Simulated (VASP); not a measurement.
Here is a VASP 6.6.1 calculation.

File INCAR:

```
SYSTEM = SiC
PREC     = Accurate       ! precision mode
ENCUT    = 520            ! plane-wave cutoff, eV
EDIFF    = 1E-7           ! SCF threshold, eV
ISMEAR   = -1             ! smearing method
SIGMA    = 0.05           ! smearing width, eV
LREAL    = Auto         
LASPH    = .TRUE.         ! aspherical terms in the spheres
NELM     = 150            ! most SCF steps
ALGO     = Normal         ! electronic algorithm
ISIF     = 2              ! what is computed and relaxed
LWAVE    = .FALSE.        ! write WAVECAR
LCHARG   = .FALSE.        ! write CHGCAR
ISPIN    = 2              ! spin polarisation
MAGMOM   = 0 0 0 0 0 0 0 0 0 0 0 0 0 0 0.333 0 0 0 0 0 0 0 0.333 0 0 0 0 0 0 0 0.333 0 0 0 0 0 0 0 0 0.333 0 0 0 0 0 0 0 0 0.333 0 0 0 0 0 0 0 0 0 0.333 0 0 0 ! initial moments
LORBIT   = 11             ! projections on sites
GGA      = PS             ! functional
NBANDS   = 165            ! bands
ISYM     = 0
```

KPOINTS

```
Automatic mesh
0
Gamma
  1 1 1
  0.25 0.25 0.25
```

The input POSCAR:

```
SiC
1.0
    8.7137060000      0.0000000000      0.0000000000
    0.0000000000      8.7137060000      0.0000000000
    0.0000000000      0.0000000000      8.7137060000
Si C
31 31
Direct
    0.0010360000      0.0002880000      0.0007130000
    0.0002900000      0.9994920000      0.5000780000
    0.0002540000      0.4996030000      0.9999320000
    0.0017110000      0.4996080000      0.5000890000
    0.5003470000      0.9995000000      0.9999410000
    0.5004080000      0.0008460000      0.5001220000
    0.5004270000      0.4995870000      0.0013790000
    0.2506690000      0.2498990000      0.9995630000
    0.2515830000      0.2507900000      0.4994170000
    0.2512100000      0.7503460000      0.0006250000
    0.2523270000      0.7462810000      0.4997200000
    0.7511070000      0.2505050000      0.0004610000
    0.7470800000      0.2516020000      0.4997100000
    0.7510050000      0.7502090000      0.0019090000
    0.7535150000      0.7525480000      0.5019510000
    0.2506460000      0.9990810000      0.2503490000
    0.2512200000      0.0000740000      0.7508630000
    0.2516350000      0.4988970000      0.2512920000
    0.2523090000      0.4992410000      0.7467750000
    0.7511170000      0.0000580000      0.2509360000
    0.7509530000      0.0014640000      0.7506360000
    0.7471640000      0.4992390000      0.2519450000
    0.7532230000      0.5018810000      0.7528890000
    0.9998640000      0.2498780000      0.2503110000
    0.0007960000      0.2505100000      0.7507900000
    0.0009100000      0.7503440000      0.2509080000
    0.0022280000      0.7502120000      0.7507240000
    0.4996790000      0.2508290000      0.2512650000
    0.5000040000      0.2516050000      0.7467740000
    0.5000340000      0.7463020000      0.2520210000
    0.5022440000      0.7525610000      0.7531920000
    0.1258270000      0.1250210000      0.1255170000
    0.1245750000      0.1238040000      0.6245110000
    0.1245820000      0.6240100000      0.1242980000
    0.1254270000      0.6253540000      0.6258470000
    0.6248170000      0.1238040000      0.1242450000
    0.6261270000      0.1246860000      0.6258160000
    0.6261650000      0.6253780000      0.1251450000
    0.3752500000      0.3744320000      0.1243880000
    0.3666650000      0.3659380000      0.6325020000
    0.3765870000      0.8749820000      0.1248690000
    0.3782190000      0.8727590000      0.6244220000
    0.8757750000      0.3757540000      0.1247950000
    0.8735410000      0.3774950000      0.6243760000
    0.8760110000      0.8752320000      0.1260520000
    0.8757620000      0.8749780000      0.6275240000
    0.3752570000      0.1239030000      0.3749590000
    0.3765620000      0.1243910000      0.8754360000
    0.3666200000      0.6320950000      0.3663180000
    0.3781720000      0.6238860000      0.8733350000
    0.8757770000      0.1243710000      0.3762810000
    0.8759530000      0.1255730000      0.8756540000
    0.8736390000      0.6238890000      0.3778630000
    0.8757660000      0.6270690000      0.8754660000
    0.1247070000      0.3744200000      0.3749150000
    0.1251350000      0.3757650000      0.8754490000
    0.1251690000      0.8749850000      0.3762650000
    0.1263760000      0.8752140000      0.8757100000
    0.6329480000      0.3658370000      0.3662300000
    0.6247030000      0.3775070000      0.8731950000
    0.6247050000      0.8727740000      0.3779360000
    0.6278320000      0.8749640000      0.8754410000
```

Potentials or basis: VASP PAW PBE potentials, release 64 (Si, C).

Run with:

```console
$ cat potpaw_PBE.64/Si/POTCAR potpaw_PBE.64/C/POTCAR > POTCAR
$ mpirun -np 1 vasp_std > vasp.out
```

**Question.** What does it give for the largest force?

**Answer.** 0.143 eV/Å.

**Question.** What does it give for the pressure?

**Answer.** -0.2 GPa.

**Question.** What does it give for the net moment?

**Answer.** 0.00 μB per cell.

Forces on the atoms (eV/Å):
```
Si   0.027  0.030  0.032
Si   0.040  0.044 -0.003
Si   0.045 -0.002  0.043
Si  -0.012  0.030  0.030
Si   0.004  0.043  0.046
Si   0.030 -0.003  0.031
Si   0.030  0.038 -0.010
Si   0.044  0.041  0.026
Si   0.099  0.095 -0.038
Si   0.061 -0.068  0.012
Si   0.109  0.023  0.072
Si  -0.067  0.051  0.022
Si   0.023  0.101  0.070
Si   0.016  0.018  0.042
Si  -0.101 -0.086  0.024
Si   0.055  0.029  0.052
Si   0.058  0.020 -0.074
Si   0.086 -0.037  0.094
Si   0.111  0.067  0.021
Si  -0.064  0.025  0.055
Si   0.017  0.035  0.018
Si   0.015  0.069  0.112
Si  -0.090  0.002 -0.091
Si   0.027  0.042  0.054
Si   0.018  0.051 -0.065
Si   0.013 -0.064  0.059
Si   0.040  0.015  0.010
Si  -0.028  0.082  0.097
Si   0.072  0.107  0.015
Si   0.070  0.019  0.111
Si   0.023 -0.089 -0.097
C   -0.041 -0.035 -0.043
C   -0.029 -0.031  0.111
C   -0.029  0.103 -0.030
C   -0.058 -0.032 -0.040
C    0.105 -0.029 -0.028
C   -0.039 -0.061 -0.035
C   -0.041 -0.039 -0.065
C   -0.055 -0.050 -0.035
C   -0.034 -0.038 -0.021
C   -0.059 -0.043 -0.031
C   -0.032 -0.011  0.035
C   -0.042 -0.054 -0.032
C   -0.015 -0.030  0.041
C   -0.022 -0.028 -0.020
C   -0.032 -0.036  0.014
C   -0.060 -0.033 -0.060
C   -0.055 -0.027 -0.042
C   -0.029 -0.026 -0.033
C   -0.035  0.039 -0.012
C   -0.046 -0.027 -0.061
C   -0.020 -0.014 -0.028
C   -0.014  0.041 -0.037
C   -0.034  0.018 -0.033
C   -0.033 -0.053 -0.054
C   -0.031 -0.051 -0.041
C   -0.032 -0.044 -0.054
C   -0.022 -0.025 -0.018
C   -0.030 -0.032 -0.035
C    0.038 -0.033 -0.010
C    0.040 -0.015 -0.035
C    0.014 -0.033 -0.037
```

Caveat: the k points lie up to 0.36 Å⁻¹ apart; the PAW data sets were made with another functional, which shifts forces and pressure a little.

Timing: the PBEsol single point behind this (62 atoms in its input) needed 94 min of wall time on one MPI rank of virtual AMD Turin. The host was shared with other jobs, which can slow a run.
